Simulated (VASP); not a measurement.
# MoS2 (C2/m) in VASP: further runs, part 2 of 2

VASP 6.6.1. The steps go on from the part before.

## (3) Single point, PBEsol+D3(BJ) (atoms displaced along a vibrational mode, the cell strained)

INCAR reads:

```
ALGO     = Normal         # electronic algorithm
EDIFF    = 1E-7           # SCF threshold, eV
ENCUT    = 520            # plane-wave cutoff, eV
GGA      = PS             # functional
ISIF     = 2              # what is computed and relaxed
ISMEAR   = 0              # smearing method
IVDW     = 12             # dispersion correction
LASPH    = T              # aspherical terms in the spheres
LCHARG   = F              # write CHGCAR
LREAL    = F              # projectors in reciprocal space
LWAVE    = F              # write WAVECAR
NBANDS   = 20             # bands
NELM     = 100            # most SCF steps
PREC     = Accurate       # precision mode
SIGMA    = 0.15           # smearing width, eV
```

KPOINTS reads:

```
k-points
0
Gamma
  15 15 15
```

POSCAR reads:

```
MoS2
1.0
    1.5399048573      0.8268299700      5.7970502989
   -1.5399048573      0.8268299700      5.7970502989
    0.0000000000     -1.6536599400      5.7970502989
Mo S
1 2
Direct
    0.0000000000      0.0000000000      0.0000000000
    0.7469489439      0.7469489439      0.7837854171
    0.2530510561      0.2530510561      0.2162145829
```

Potentials or basis: VASP PAW PBE potentials, release 64 (Mo_sv, S).

Command:

```sh
$ cat potpaw_PBE.64/Mo_sv/POTCAR potpaw_PBE.64/S/POTCAR > POTCAR
$ mpirun -np 1 vasp_std > vasp.out
```

OUTCAR:

```text
EDIFF = 1E-7
   ENCUT = 520
   GGA = PS
   ISIF = 2
   ISMEAR = 0
   IVDW = 12
   LASPH = T
   LREAL = F
   NELM = 100
   PREC = Accurate
 IVDW          = 12

 ion  position               nearest neighbor table
   1  0.000  0.000  0.000-   2 2.35   3 2.35   2 2.36   2 2.36   3 2.36   3 2.36
   2  0.747  0.747  0.784-   1 2.35   1 2.36   1 2.36
   3  0.253  0.253  0.216-   1 2.35   1 2.36   1 2.36

  LATTYP: Found a base centered monoclinic cell.
 ALAT       =     4.9609798200
 B/A-ratio  =     0.6208067411
 C/A-ratio  =     1.2151427269
 COS(beta)  =    -0.2743161984

  Lattice vectors:

 A1 = (   1.5399048573,   2.4804899100,   0.0000000000)
 A2 = (  -1.5399048573,   2.4804899100,   0.0000000000)
 A3 = (   0.0000000000,  -1.6536599400,   5.7970502989)

Analysis of symmetry for initial positions (statically):
=====================================================================
 Subroutine PRICEL returns:
 Original cell was already a primitive cell.

 Routine SETGRP: Setting up the symmetry group for a
 base centered monoclinic supercell.

 Subroutine GETGRP returns: Found  4 space group operations
 (whereof  4 operations were pure point group operations)
 out of a pool of  4 trial point group operations.

The static configuration has the point symmetry C_2h.

Analysis of symmetry for dynamics (positions and initial velocities):
=====================================================================
 Subroutine PRICEL returns:
 Original cell was already a primitive cell.

 Routine SETGRP: Setting up the symmetry group for a
 base centered monoclinic supercell.

 Subroutine GETGRP returns: Found  4 space group operations
 (whereof  4 operations were pure point group operations)
 out of a pool of  4 trial point group operations.

The dynamic configuration has the point symmetry C_2h.

 Subroutine INISYM returns: Found  4 space group operations
 (whereof  4 operations are pure point group operations),
 and found     1 'primitive' translations

----------------------------------------------------------------------------------------

                                     Primitive cell

  volume of cell :      44.2862

  direct lattice vectors                    reciprocal lattice vectors
     1.539904857  0.826829970  5.797050299     0.324695385  0.201573084  0.057500507
    -1.539904857  0.826829970  5.797050299    -0.324695385  0.201573084  0.057500507
     0.000000000 -1.653659940  5.797050299     0.000000000 -0.403146167  0.057500507

  length of vectors
     6.054811883  6.054811883  6.028298546     0.386477825  0.386477825  0.407226154

  position of ions in fractional coordinates (direct lattice)
     0.000000000  0.000000000  0.000000000
     0.746948944  0.746948944  0.783785417
     0.253051056  0.253051056  0.216214583

  ion indices of the primitive-cell ions
   primitive index   ion index
                 1           1
                 2           2
                 3           3

----------------------------------------------------------------------------------------

 KPOINTS: k-points

Automatic generation of k-mesh.
 Grid dimensions read from file:
 generate k-points for:   15   15   15

 Generating k-lattice:

  Cartesian coordinates                     Fractional coordinates (reciprocal lattice)
     0.021646359  0.013438206  0.003833367     0.066666667  0.000000000  0.000000000
    -0.021646359  0.013438206  0.003833367     0.000000000  0.066666667  0.000000000
     0.000000000 -0.026876411  0.003833367     0.000000000  0.000000000  0.066666667

  Length of vectors
     0.025765188  0.025765188  0.027148410

  Shift w.r.t. Gamma in fractional coordinates (k-lattice)
     0.000000000  0.000000000  0.000000000

 Subroutine IBZKPT returns following result:
 ===========================================

 Found    904 irreducible k-points:

 Following reciprocal coordinates:
            Coordinates               Weight
  0.000000  0.000000  0.000000      1.000000
  0.066667 -0.000000 -0.000000      4.000000
  0.133333  0.000000  0.000000      4.000000
  0.200000 -0.000000  0.000000      4.000000
  0.266667  0.000000  0.000000      4.000000
  0.333333 -0.000000 -0.000000      4.000000
[... 16 lines left out ...]
  0.133333  0.133333 -0.000000      2.000000
  0.200000  0.133333 -0.000000      4.000000
 [... further k-points ...]
   k-points           NKPTS =    904   k-points in BZ     NKDIM =    904   number of bands    NBANDS=     20
   number of dos      NEDOS =    301   number of ions     NIONS =      3
   total plane-waves  NPLWV = 110592
   dimension x,y,z NGX =    48 NGY =   48 NGZ =   48
   dimension x,y,z NGXF=    96 NGYF=   96 NGZF=   96
   ions per type =               1   2
   NGX,Y,Z   is equivalent  to a cutoff of  13.18, 13.18, 13.24 a.u.
   NGXF,Y,Z  is equivalent  to a cutoff of  26.36, 26.36, 26.47 a.u.
 SYSTEM =  unknown system
   PREC   = accura    normal or accurate (medium, high low for compatibility)
   ISTART =      0    job   : 0-new  1-cont  2-samecut
   ICHARG =      2    charge: 1-file 2-atom 10-const
   ISPIN  =      1    spin polarized calculation?
   LNONCOLLINEAR =      F non collinear calculations
   LSORBIT =      F    spin-orbit coupling
   LASPH  =      T    aspherical Exc in radial PAW
   ENCUT  =  520.0 eV  38.22 Ry    6.18 a.u.  11.26 11.26 11.21*2*pi/ulx,y,z
   NELM   =    100;   NELMIN=  2; NELMDL= -5     # of ELM steps
   EDIFF  = 0.1E-06   stopping-criterion for ELM
   LREAL  =      F    real-space projection
   EDIFFG = 0.1E-05   stopping-criterion for IOM
   NSW    =      0    number of steps for IOM
   IBRION =     -1    ionic relax: 0-MD 1-quasi-New 2-CG
   NFREE  =      0    steps in history (QN), initial steepest desc. (CG)
   ISIF   =      2    stress and relaxation
   ISYM   =      2    0-nonsym 1-usesym 2-fastsym
   POTIM  = 0.5000    time-step for ionic-motion
   TEBEG  =    0.0;   TEEND  =   0.0 temperature during run
   PSTRESS=    0.0 pullay stress
   NELECT =      26.0000    total number of electrons
   NUPDOWN=      -1.0000    fix difference up-down
   EMIN   =  10.00;   EMAX   =-10.00  energy-range for DOS
   EFERMI =   0.00;   METHOD = LEGACY
   ISMEAR =     0;   SIGMA  =   0.15  broadening in eV -4-tet -1-fermi 0-gaus
   EFERMI_NEDOS =   21; number of points for ismear=-14 and -15
   IALGO  =     38    algorithm
   IMIX   =      4    mixing-type and parameters
     AMIX     =   0.40;   BMIX     =  1.00
     AMIX_MAG =   1.60;   BMIX_MAG =  1.00
  volume/ion in A,a.u.               =      14.76        99.62
  Fermi-wavevector in a.u.,A,eV,Ry     =   1.370808  2.590451 25.566888  1.879113
  Thomas-Fermi vector in A             =   2.496561
   LORBIT       =      0    0 simple, 1 ext, 2 COOP (PROOUT), +10 PAW based schemes
   GGA     = PS    functional components
   LHFCALC =     F    Hartree Fock is set to
   AEXX    =    0.0000 exact exchange contribution
   IVDW    =    12    specifies the selected vdW correction
   LEPSILON=     F    determine dielectric tensor
   LRPA    =     F    only Hartree local field effects (RPA)
 non-spin polarized calculation
 Gauss-broadening in eV      SIGMA  =   0.15
  energy-cutoff  :      520.00
  volume of cell :       44.29
 maximum number of plane-waves:      1215
 NGX is ok and might be reduce to    48

 number of electron      26.0000000 magnetization

 Free energy of the ion-electron system (eV)
  ---------------------------------------------------
  ext. energy  EPLUGINS =         0.00000000
  ---------------------------------------------------
  free energy    TOTEN  =       -22.25139702 eV

  energy without entropy =      -22.24482112  energy(sigma->0) =      -22.24810907

 E-fermi :  10.1465     XC(G=0): -12.1252

 val. band max:       10.1441180919   @ k =  -0.2000   0.0667   0.3333
 cond. band min:      10.1519108378   @ k =  -0.2667  -0.0000   0.2667
 fundamental gap:      0.0077927459
 Fermi energy:        10.1464614446

 k-point     1 :       0.0000    0.0000    0.0000
  band No.  band energies     occupation
      1     -51.2236      2.00000
      2     -25.5128      2.00000
      3     -25.1531      2.00000
      4     -24.9850      2.00000
      5      -5.9465      2.00000
      6      -3.7780      2.00000
[... 12 lines left out ...]
     19      18.5452      0.00000
[... 513 lines left out ...]
      4     -25.1570      2.00000
      5      -5.2588      2.00000
      6      -3.6308      2.00000
[... 12 lines left out ...]
     19      18.8186      0.00000
     20      20.1221      0.00000

 [... further k-points ...]

------------------------ aborting loop because EDIFF is reached ----------------------------------------

 Edisp (eV)   -1.34049

 E8    (eV) :    -0.8427

  FORCE on cell =-STRESS in cart. coord.  units (eV):
  Direction    XX          YY          ZZ          XY          YZ          ZX
  --------------------------------------------------------------------------------------
  -------------------------------------------------------------------------------------
  Total       1.77251     6.96858     2.99624     0.00000     0.32455     0.00000
  in kB      64.12535   252.10793   108.39722     0.00000    11.74146     0.00000
  external pressure =      141.54 kB  Pullay stress =        0.00 kB

 VOLUME and BASIS-vectors are now :
 -----------------------------------------------------------------------------
  energy-cutoff  :      520.00
  volume of cell :       44.29
      direct lattice vectors                 reciprocal lattice vectors
     1.539904857  0.826829970  5.797050299     0.324695385  0.201573084  0.057500507
    -1.539904857  0.826829970  5.797050299    -0.324695385  0.201573084  0.057500507
     0.000000000 -1.653659940  5.797050299     0.000000000 -0.403146167  0.057500507

 POSITION                                       TOTAL-FORCE (eV/Angst)
 -----------------------------------------------------------------------------------
      0.00000      0.00000      0.00000         0.000000      0.000000      0.000000
      0.00000     -0.06092     13.20384         0.000000      0.160112      0.868228
      0.00000      0.06092      4.18731         0.000000     -0.160112     -0.868228
 -----------------------------------------------------------------------------------
    total drift:                                0.000000      0.000000     -0.000000

  FREE ENERGIE OF THE ION-ELECTRON SYSTEM (eV)
  ---------------------------------------------------
  free  energy   TOTEN  =       -23.5918912878 eV

  energy  without entropy=      -23.5853153948  energy(sigma->0) =      -23.58860334
```

Wall time 29 min (1 thread of Intel Xeon Platinum 8488C (Sapphire Rapids), shared host); peak memory 0.89 GiB.

Results:

```yaml
Free_energy: -23.5919 eV
Pressure: 14.2 GPa
Largest_force: 0.883 eV/Å
Band_gap_on_the_k_mesh: zero (bands 13 and 14 overlap by 0.62 eV)
Dispersion_energy_per_atom: -0.447 eV
```

Forces on the atoms (eV/Å):
```
Mo   0.000  0.000  0.000
S    0.000  0.160  0.868
S    0.000 -0.160 -0.868
```

Levels at points of the mesh, in eV from the Fermi level:
| k point | band 10 | band 11 | band 12 | band 13 | band 14 | band 15 | band 16 | band 17 |
| --- | --- | --- | --- | --- | --- | --- | --- | --- |
| (0.00, 0.00, 0.00) | -2.29 | -1.35 | -1.12 | -0.19 | 0.44 | 0.99 | 3.54 | 3.84 |

Caveat: the cell differs from its parent crystal (atoms displaced along a vibrational mode, the cell strained); the stress differs along the axes, from 6 to 25 GPa; the PAW data sets were made with another functional, which shifts forces and pressure a little.
